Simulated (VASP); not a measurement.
# Br (I4/mmm) in VASP: a series of runs

Br is run at these levels: PBE, LDA, HF, PBEsol+D3(BJ); tasks: single point.

All numbers are computed with VASP 6.6.1; they aren't measurements. Logs are shortened: lines on timing, memory, paths and dates and some standing lists are left out, and cuts for length are marked.

### 1 The cell of the first run

The structure is tetragonal, space group I4/mmm (No. 139). Conventional cell: a = 2.847 Å, b = 2.847 Å, c = 7.155 Å, α = 90.00°, β = 90.00°, γ = 90.00°. Br (site symmetry 4/mmm) has 4 Br at 2.85 Å within 3.8 Å.

### 2 Single point, PBE

Input file INCAR:

```
ALGO = Normal
EDIFF = 1E-6
ENCUT = 500
GGA = PE
GGA_COMPAT = F
ISIF = 2
ISMEAR = 0
LASPH = T
LCHARG = F
LREAL = F
LWAVE = F
NBANDS = 10
NELM = 120
PREC = Accurate
SIGMA = 0.05
```

Input file KPOINTS:

```
k-points
0
Gamma
  13 13 13
```

Input file POSCAR:

```
Br
1.0
   -1.4234917050      1.4234917050      3.5775173700
    1.4234917050     -1.4234917050      3.5775173700
    1.4234917050      1.4234917050     -3.5775173700
Br
1
Direct
    0.0000000000      0.0000000000      0.0000000000
```

Potentials or basis: VASP PAW PBE potentials, release 64 (Br).

The run is started by

```
cat potpaw_PBE.64/Br/POTCAR > POTCAR
mpirun -np 1 vasp_std > vasp.out
```

OUTCAR:

```text
EDIFF = 1E-6
   ENCUT = 500
   GGA = PE
   ISIF = 2
   ISMEAR = 0
   LASPH = T
   LREAL = F
   NELM = 120
   PREC = Accurate

 ion  position               nearest neighbor table
   1  0.000  0.000  0.000-

  LATTYP: Found a body centered tetragonal cell.
 ALAT       =     2.8469834100
 C/A-ratio  =     2.5131986069

  Lattice vectors:

 A1 = (  -1.4234917050,   1.4234917050,   3.5775173700)
 A2 = (   1.4234917050,  -1.4234917050,   3.5775173700)
 A3 = (   1.4234917050,   1.4234917050,  -3.5775173700)

Analysis of symmetry for initial positions (statically):
=====================================================================
 Subroutine PRICEL returns:
 Original cell was already a primitive cell.

 Routine SETGRP: Setting up the symmetry group for a
 body centered tetragonal supercell.

 Subroutine GETGRP returns: Found 16 space group operations
 (whereof 16 operations were pure point group operations)
 out of a pool of 16 trial point group operations.

The static configuration has the point symmetry D_4h.

Analysis of symmetry for dynamics (positions and initial velocities):
=====================================================================
 Subroutine PRICEL returns:
 Original cell was already a primitive cell.

 Routine SETGRP: Setting up the symmetry group for a
 body centered tetragonal supercell.

 Subroutine GETGRP returns: Found 16 space group operations
 (whereof 16 operations were pure point group operations)
 out of a pool of 16 trial point group operations.

The dynamic configuration has the point symmetry D_4h.

 Subroutine INISYM returns: Found 16 space group operations
 (whereof 16 operations are pure point group operations),
 and found     1 'primitive' translations

----------------------------------------------------------------------------------------

                                     Primitive cell

  volume of cell :      28.9969

  direct lattice vectors                    reciprocal lattice vectors
    -1.423491705  1.423491705  3.577517370     0.000000000  0.351248973  0.139761725
     1.423491705 -1.423491705  3.577517370     0.351248973  0.000000000  0.139761725
     1.423491705  1.423491705 -3.577517370     0.351248973  0.351248973  0.000000000

  length of vectors
     4.105032010  4.105032010  4.105032010     0.378033307  0.378033307  0.496741062

  position of ions in fractional coordinates (direct lattice)
     0.000000000  0.000000000  0.000000000

  ion indices of the primitive-cell ions
   primitive index   ion index
                 1           1

----------------------------------------------------------------------------------------

 KPOINTS: k-points

Automatic generation of k-mesh.
 Grid dimensions read from file:
 generate k-points for:   13   13   13

 Generating k-lattice:

  Cartesian coordinates                     Fractional coordinates (reciprocal lattice)
     0.000000000  0.027019152  0.010750902     0.076923077  0.000000000 -0.000000000
     0.027019152  0.000000000  0.010750902     0.000000000  0.076923077 -0.000000000
     0.027019152  0.027019152  0.000000000     0.000000000  0.000000000  0.076923077

  Length of vectors
     0.029079485  0.029079485  0.038210851

  Shift w.r.t. Gamma in fractional coordinates (k-lattice)
     0.000000000  0.000000000  0.000000000

 Subroutine IBZKPT returns following result:
 ===========================================

 Found    196 irreducible k-points:

 Following reciprocal coordinates:
            Coordinates               Weight
  0.000000  0.000000  0.000000      1.000000
  0.076923  0.000000  0.000000      8.000000
  0.153846  0.000000  0.000000      8.000000
  0.230769  0.000000  0.000000      8.000000
  0.307692  0.000000  0.000000      8.000000
  0.384615  0.000000  0.000000      8.000000
[... 16 lines left out ...]
  0.384615  0.153846  0.000000     16.000000
  0.461538  0.153846  0.000000     16.000000
 [... further k-points ...]
   k-points           NKPTS =    196   k-points in BZ     NKDIM =    196   number of bands    NBANDS=     10
   number of dos      NEDOS =    301   number of ions     NIONS =      1
   total plane-waves  NPLWV =  27000
   dimension x,y,z NGX =    30 NGY =   30 NGZ =   30
   dimension x,y,z NGXF=    60 NGYF=   60 NGZF=   60
   ions per type =               1
   NGX,Y,Z   is equivalent  to a cutoff of  12.15, 12.15, 12.15 a.u.
   NGXF,Y,Z  is equivalent  to a cutoff of  24.30, 24.30, 24.30 a.u.
 SYSTEM =  unknown system
   PREC   = accura    normal or accurate (medium, high low for compatibility)
   ISTART =      0    job   : 0-new  1-cont  2-samecut
   ICHARG =      2    charge: 1-file 2-atom 10-const
   ISPIN  =      1    spin polarized calculation?
   LNONCOLLINEAR =      F non collinear calculations
   LSORBIT =      F    spin-orbit coupling
   LASPH  =      T    aspherical Exc in radial PAW
   ENCUT  =  500.0 eV  36.75 Ry    6.06 a.u.   7.48  7.48  7.48*2*pi/ulx,y,z
   NELM   =    120;   NELMIN=  2; NELMDL= -5     # of ELM steps
   EDIFF  = 0.1E-05   stopping-criterion for ELM
   LREAL  =      F    real-space projection
   EDIFFG = 0.1E-04   stopping-criterion for IOM
   NSW    =      0    number of steps for IOM
   IBRION =     -1    ionic relax: 0-MD 1-quasi-New 2-CG
   NFREE  =      0    steps in history (QN), initial steepest desc. (CG)
   ISIF   =      2    stress and relaxation
   ISYM   =      2    0-nonsym 1-usesym 2-fastsym
   POTIM  = 0.5000    time-step for ionic-motion
   TEBEG  =    0.0;   TEEND  =   0.0 temperature during run
   PSTRESS=    0.0 pullay stress
   NELECT =       7.0000    total number of electrons
   NUPDOWN=      -1.0000    fix difference up-down
   EMIN   =  10.00;   EMAX   =-10.00  energy-range for DOS
   EFERMI =   0.00;   METHOD = LEGACY
   ISMEAR =     0;   SIGMA  =   0.05  broadening in eV -4-tet -1-fermi 0-gaus
   EFERMI_NEDOS =   21; number of points for ismear=-14 and -15
   IALGO  =     38    algorithm
   IMIX   =      4    mixing-type and parameters
     AMIX     =   0.40;   BMIX     =  1.00
     AMIX_MAG =   1.60;   BMIX_MAG =  1.00
  volume/ion in A,a.u.               =      29.00       195.68
  Fermi-wavevector in a.u.,A,eV,Ry     =   1.019351  1.926294 14.137486  1.039076
  Thomas-Fermi vector in A             =   2.152860
   LORBIT       =      0    0 simple, 1 ext, 2 COOP (PROOUT), +10 PAW based schemes
   GGA     = PE    functional components
   LHFCALC =     F    Hartree Fock is set to
   AEXX    =    0.0000 exact exchange contribution
   IVDW    =     0    specifies the selected vdW correction
   LEPSILON=     F    determine dielectric tensor
   LRPA    =     F    only Hartree local field effects (RPA)
 non-spin polarized calculation
 Gauss-broadening in eV      SIGMA  =   0.05
  energy-cutoff  :      500.00
  volume of cell :       29.00
 maximum number of plane-waves:       769
 NGX is ok and might be reduce to    30

 number of electron       6.9999999 magnetization

 Free energy of the ion-electron system (eV)
  ---------------------------------------------------
  ext. energy  EPLUGINS =         0.00000000
  ---------------------------------------------------
  free energy    TOTEN  =        -1.44150403 eV

  energy without entropy =       -1.44061669  energy(sigma->0) =       -1.44106036

 E-fermi :   1.4725     XC(G=0):  -8.6374

 val. band max:        1.3841053691   @ k =  -0.2308   0.3077   0.0769
 cond. band min:       1.4916735685   @ k =  -0.3077   0.3846   0.1538
 fundamental gap:      0.1075681994
 Fermi energy:         1.4724644874

 k-point     1 :       0.0000    0.0000    0.0000
  band No.  band energies     occupation
      1     -14.8296      2.00000
      2      -0.8595      2.00000
      3       2.3934      0.00000
      4       2.3934      0.00000
      5       6.8800      0.00000
      6      11.2708      0.00000
      7      11.7644      0.00000
      8      17.3354      0.00000
      9      17.3354      0.00000
     10      17.9559      0.00000

 k-point     2 :       0.0769    0.0000    0.0000
  band No.  band energies     occupation
      1     -14.7561      2.00000
      2      -0.8523      2.00000
      3       1.7745      0.00000
      4       2.4383      0.00000
      5       7.1078      0.00000
      6      11.5251      0.00000
      7      12.3289      0.00000
      8      15.5116      0.00000
      9      17.4528      0.00000
     10      18.8984      0.00000

 k-point     3 :       0.1538    0.0000    0.0000
  band No.  band energies     occupation
      1     -14.5432      2.00000
      2      -0.8330      2.00000
      3       0.4005      2.00000
      4       2.5663      0.00000
      5       7.6684      0.00000
      6      11.7875      0.00000
      7      13.4381      0.00000
      8      14.2283      0.00000
      9      17.7953      0.00000
     10      19.4642      0.00000

 k-point     4 :       0.2308    0.0000    0.0000
  band No.  band energies     occupation
      1     -14.2152      2.00000
      2      -1.2452      2.00000
      3      -0.6782      2.00000
      4       2.7559      0.00000
      5       8.3537      0.00000
      6      11.8953      0.00000
      7      12.2650      0.00000
      8      16.4047      0.00000
      9      18.2977      0.00000
     10      19.5530      0.00000
[... 222 lines left out ...]
 k-point    22 :       0.3077    0.1538   -0.0000
  band No.  band energies     occupation
      1     -13.5169      2.00000
      2      -2.4171      2.00000
      3      -0.7310      2.00000
      4       1.0982      2.00000
      5       9.2477      0.00000
      6      12.7009      0.00000
      7      13.8399      0.00000
      8      15.7853      0.00000
      9      16.5132      0.00000
     10      18.9843      0.00000

 k-point    23 :       0.3846    0.1538    0.0000
  band No.  band energies     occupation
      1     -13.1531      2.00000
      2      -3.4770      2.00000
      3      -0.5368      2.00000
      4       1.3433      1.99974
      5       8.7652      0.00000
      6      12.5033      0.00000
      7      14.3160      0.00000
      8      15.8271      0.00000
      9      16.9509      0.00000
     10      18.4768      0.00000

 k-point    24 :       0.4615    0.1538    0.0000
  band No.  band energies     occupation
      1     -12.9330      2.00000
      2      -4.0560      2.00000
      3      -0.3282      2.00000
      4       1.4993      0.44817
      5       8.3975      0.00000
      6      12.1219      0.00000
      7      14.6768      0.00000
      8      15.7678      0.00000
      9      16.6895      0.00000
     10      18.6889      0.00000

 [... further k-points ...]
[... 5 lines left out ...]
  --------------------------------------------------------------------------------------
  -------------------------------------------------------------------------------------
  Total        0.2238582      0.2238582      0.3055978      0.0000000     -0.0000000     -0.0000000
  in kB       12.3689260     12.3689260     16.8853170      0.0000000     -0.0000000     -0.0000000
  external PRESSURE =      13.8743897 kB  Pullay stress =       0.0000000 kB

 VOLUME and BASIS-vectors are now :
 -----------------------------------------------------------------------------
  energy-cutoff  :      500.00
  volume of cell :       29.00
      direct lattice vectors                 reciprocal lattice vectors
    -1.423491705  1.423491705  3.577517370     0.000000000  0.351248973  0.139761725
     1.423491705 -1.423491705  3.577517370     0.351248973  0.000000000  0.139761725
     1.423491705  1.423491705 -3.577517370     0.351248973  0.351248973  0.000000000

 POSITION                                       TOTAL-FORCE (eV/Angst)
 -----------------------------------------------------------------------------------
      0.00000      0.00000      0.00000        -0.000000      0.000000      0.000000
 -----------------------------------------------------------------------------------
    total drift:                               -0.000000      0.000000      0.000000

  FREE ENERGIE OF THE ION-ELECTRON SYSTEM (eV)
  ---------------------------------------------------
  free  energy   TOTEN  =        -1.4415040284 eV

  energy  without entropy=       -1.4406166864  energy(sigma->0) =       -1.44106036
```

It took 64 s on 1 thread of Intel Xeon Platinum 8259CL at 2.50GHz (Skylake/Cascade Lake), shared host; peak memory 0.2 GiB.

Results:

- Free energy: -1.4415 eV
- Pressure: 1.4 GPa
- Band gap on the k mesh: zero (an odd number of electrons rules out a gap without spin polarisation)

Caveat: an odd number of electrons without spin polarisation forces a metal; a magnetic or distorted state may lie lower.

(Continued in part 2 of 2.)

The gap in the log of VASP goes by the Fermi energy; the results here count the filled bands.